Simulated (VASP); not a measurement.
# Mn in VASP: further runs, part 2 of 2

VASP 6.6.1.

## (4) Single point, LDA (9.25 Å³/atom)

This run uses another cell than the first one, of 9.25 Å³/atom.

Input file INCAR:

```
SYSTEM = Mn
PREC = Accurate
ENCUT = 520
EDIFF = 1E-6
ISMEAR = -1
SIGMA = 0.1
LREAL = .FALSE.
LASPH = .TRUE.
NELM = 100
ALGO = Normal
ISIF = 2
LWAVE = .FALSE.
LCHARG = .TRUE.
LELF = .TRUE.
LVHAR = .TRUE.
NBANDS = 20
```

Input file KPOINTS:

```
regular mesh
0
G
  17 17 9
  0 0 0
```

Input file POSCAR:

```
Mn
1.0
   -1.3071173003      1.5905858042      1.1658593932
    1.5905858042     -1.3071173003      1.1658593932
    2.6581796653      2.6581796653     -0.6466863092
Mn
2
Direct
    0.0416635149      0.9583364851      0.0000000000
    0.7083364851      0.2916635149      0.5000000000
```

Potentials or basis: VASP PAW LDA potentials, release 64 (Mn_pv).

On the command line:

```console
$ cat potpaw_LDA.64/Mn_pv/POTCAR > POTCAR
$ mpirun -np 1 vasp_std > vasp.out
```

OUTCAR:

```text
SYSTEM = Mn
   PREC = Accurate
   ENCUT = 520
   EDIFF = 1E-6
   ISMEAR = -1
   LREAL = .FALSE.
   LASPH = .TRUE.
   NELM = 100
   ISIF = 2

 ion  position               nearest neighbor table
   1  0.042  0.958  0.000-   2 2.35   2 2.35   2 2.35   2 2.35   2 2.35   2 2.35
   2  0.708  0.292  0.500-   1 2.35   1 2.35   1 2.35   1 2.35   1 2.35   1 2.35

  LATTYP: Found a base centered monoclinic cell.
 ALAT       =     2.3659292644
 B/A-ratio  =     1.7320767327
 C/A-ratio  =     1.6122424770
 COS(beta)  =    -0.0000964230

[... 744 lines left out ...]

  FORCE on cell =-STRESS in cart. coord.  units (eV):
  Direction    XX          YY          ZZ          XY          YZ          ZX
  --------------------------------------------------------------------------------------
  -------------------------------------------------------------------------------------
  Total        3.8554013      3.8554013      3.8548457      0.0013794      0.0011308      0.0011308
  in kB      334.0468739    334.0468739    333.9987403      0.1195183      0.0979776      0.0979769
  external PRESSURE =     334.0308294 kB  Pullay stress =       0.0000000 kB

 VOLUME and BASIS-vectors are now :
 -----------------------------------------------------------------------------
  energy-cutoff  :      520.00
  volume of cell :       18.49
      direct lattice vectors                 reciprocal lattice vectors
    -1.307117300  1.590585804  1.165859393    -0.121881171  0.223219747  0.416548390
     1.590585804 -1.307117300  1.165859393     0.223219747 -0.121881171  0.416548390
     2.658179665  2.658179665 -0.646686309     0.182695270  0.182695270 -0.044420755

 POSITION                                       TOTAL-FORCE (eV/Angst)
 -----------------------------------------------------------------------------------
      1.46986     -1.18639      1.16586         0.000009     -0.000009      0.000000
      0.86713      2.07452      0.84252        -0.000009      0.000009     -0.000000
 -----------------------------------------------------------------------------------
    total drift:                               -0.000000     -0.000000      0.000000

  FREE ENERGIE OF THE ION-ELECTRON SYSTEM (eV)
  ---------------------------------------------------
  free  energy   TOTEN  =       -20.1835694940 eV

  energy  without entropy=      -20.1070691240  energy(sigma->0) =      -20.14531931
```

Run time: 6.5 min. Hardware: 1 thread of Intel Xeon 8259CL, shared host; peak memory 0.3 GiB.

What came out:

```yaml
Free_energy: -20.1836 eV
Pressure: 33.4 GPa
Band_gap_on_the_k_mesh: zero (bands 13 and 14 overlap by 2.44 eV)
```

Caveat: the cell stands under pressure; the run has no spin polarisation. Spin polarisation is off, so any magnetic state and its effect on volume and gap are missing.

## (5) Single point, LDA (9.65 Å³/atom)

Input file INCAR:

```
ALGO     = Normal         # electronic algorithm
EDIFF    = 1E-7           # SCF threshold, eV
ENCUT    = 520            # plane-wave cutoff, eV
ISIF     = 2              # what is computed and relaxed
ISMEAR   = -1             # smearing method
LASPH    = True           # aspherical terms in the spheres
LCHARG   = True           # write CHGCAR
LELF     = True           # ELF
LREAL    = False          # projectors in reciprocal space
LVHAR    = True         
LWAVE    = False          # write WAVECAR
NBANDS   = 20             # bands
NELM     = 100            # most SCF steps
PREC     = Accurate       # precision mode
SIGMA    = 0.1            # smearing width, eV
```

Input file KPOINTS:

```
k-points
0
Gamma
  17 17 9
```

Input file POSCAR:

```
Mn
1.0
   -1.3257929278      1.6133115289      1.1825167779
    1.6133115289     -1.3257929278      1.1825167779
    2.6961587917      2.6961587917     -0.6559259334
Mn
2
Direct
    0.0416635149      0.9583364851      0.0000000000
    0.7083364851      0.2916635149      0.5000000000
```

On the command line:

```console
$ cat potpaw_LDA.64/Mn_pv/POTCAR > POTCAR
$ mpirun -np 1 vasp_std > vasp.out
```

Run time: 5.9 min. Hardware: 1 thread of Intel Xeon 8259CL, shared host; peak memory 0.3 GiB.

The run converged. Its results:

```yaml
Free_energy: -20.3060 eV
Pressure: 15.4 GPa
Band_gap_on_the_k_mesh: zero (bands 13 and 14 overlap by 2.30 eV)
```

Levels at points of the mesh, in eV from the Fermi level:
```
           k point  band 9  band 10  band 11  band 12  band 13  band 14  band 15  band 16  band 17  band 18
(0.00, 0.00, 0.00)   -1.14    -1.14    -1.12    -0.58    -0.58     0.01     0.01     1.08     1.87     1.87
```

Caveat: the cell stands under pressure; the run has no spin polarisation. Spin polarisation is off, so any magnetic state and its effect on volume and gap are missing.

## (6) Single point, LDA (10.05 Å³/atom)

This run uses another cell than the first one, of 10.05 Å³/atom.

Input file INCAR:

```
PREC = Accurate
ENCUT = 520
EDIFF = 1E-6
ISMEAR = -1
SIGMA = 0.1
LREAL = F
LASPH = T
NELM = 60
ALGO = Normal
ISIF = 2
LWAVE = F
LCHARG = F
GGA = CA
NBANDS = 20
```

Input file KPOINTS:

```
Automatic mesh
0
Gamma
  17 17 9
```

Input file POSCAR:

```
Mn
1.0
   -1.3439567319      1.6354144334      1.1987176510
    1.6354144334     -1.3439567319      1.1987176510
    2.7330970638      2.7330970638     -0.6649123368
Mn
2
Direct
    0.0416635149      0.9583364851      0.0000000000
    0.7083364851      0.2916635149      0.5000000000
```

Potentials or basis: VASP PAW LDA potentials, release 64 (Mn_pv).

On the command line:

```console
$ cat potpaw_LDA.64/Mn_pv/POTCAR > POTCAR
$ mpirun -np 1 vasp_std > vasp.out
```

OUTCAR:

```text
PREC = Accurate
   ENCUT = 520
   EDIFF = 1E-6
   ISMEAR = -1
   LREAL = F
   LASPH = T
   NELM = 60
   ISIF = 2
   GGA = CA

 ion  position               nearest neighbor table
   1  0.042  0.958  0.000-   2 2.41   2 2.41   2 2.41   2 2.41   2 2.41   2 2.41
   2  0.708  0.292  0.500-   1 2.41   1 2.41   1 2.41   1 2.41   1 2.41   1 2.41

  LATTYP: Found a base centered monoclinic cell.
 ALAT       =     2.4326099586
 B/A-ratio  =     1.7320767328
[... 745 lines left out ...]

------------------------ aborting loop because EDIFF is reached ----------------------------------------

  FORCE on cell =-STRESS in cart. coord.  units (eV):
  Direction    XX          YY          ZZ          XY          YZ          ZX
  --------------------------------------------------------------------------------------
  -------------------------------------------------------------------------------------
  Total        0.0630021      0.0630021      0.0678183     -0.0057204      0.0024637      0.0024638
  in kB        5.0220498      5.0220498      5.4059527     -0.4559889      0.1963895      0.1963915
  external PRESSURE =       5.1500175 kB  Pullay stress =       0.0000000 kB

 VOLUME and BASIS-vectors are now :
 -----------------------------------------------------------------------------
  energy-cutoff  :      520.00
  volume of cell :       20.10
      direct lattice vectors                 reciprocal lattice vectors
    -1.343956732  1.635414433  1.198717651    -0.118540265  0.217101031  0.405130309
     1.635414433 -1.343956732  1.198717651     0.217101031 -0.118540265  0.405130309
     2.733097064  2.733097064 -0.664912337     0.177687379  0.177687379 -0.043203130

 POSITION                                       TOTAL-FORCE (eV/Angst)
 -----------------------------------------------------------------------------------
      1.51128     -1.21983      1.19872        -0.000001      0.000001     -0.000000
      0.89157      2.13299      0.86626         0.000001     -0.000001      0.000000
 -----------------------------------------------------------------------------------
    total drift:                               -0.000000     -0.000000      0.000000

  FREE ENERGIE OF THE ION-ELECTRON SYSTEM (eV)
  ---------------------------------------------------
  free  energy   TOTEN  =       -20.3449592965 eV

  energy  without entropy=      -20.2588474535  energy(sigma->0) =      -20.30190338
```

Wall time 6.3 min (1 thread of Intel Xeon 8259CL, shared host); peak memory 0.31 GiB.

What came out:

```
Free energy            : -20.3450 eV
Pressure               : 0.5 GPa
Band gap on the k mesh : zero (bands 13 and 14 overlap by 2.16 eV)
```

Caveat: the run has no spin polarisation.

## (7) Overview

```tsv
cell	gap on the mesh (eV)	pressure (GPa)
a = 2.331, b = 2.331, c = 3.758 Å, angles 90.0, 90.0, 120.0°, 2 atoms	none	56.9
a = 2.366, b = 2.366, c = 3.814 Å, angles 90.0, 90.0, 120.0°, 2 atoms	none	33.4
a = 2.400, b = 2.400, c = 3.869 Å, angles 90.0, 90.0, 120.0°, 2 atoms	none	15.4
a = 2.433, b = 2.433, c = 3.922 Å, angles 90.0, 90.0, 120.0°, 2 atoms	none	0.5
```

Alike in all rows: task single point; level LDA; potentials or basis VASP PAW LDA potentials, release 64 (Mn_pv); no spin polarisation; k mesh 17 × 17 × 9; cutoff (eV) 520; smearing fermi-dirac 0.1 eV.

Caveats: the run has no spin polarisation; the cell stands under pressure (at least some runs).

Total energies depend on the potentials used, so only differences within one code and one set of settings carry meaning.
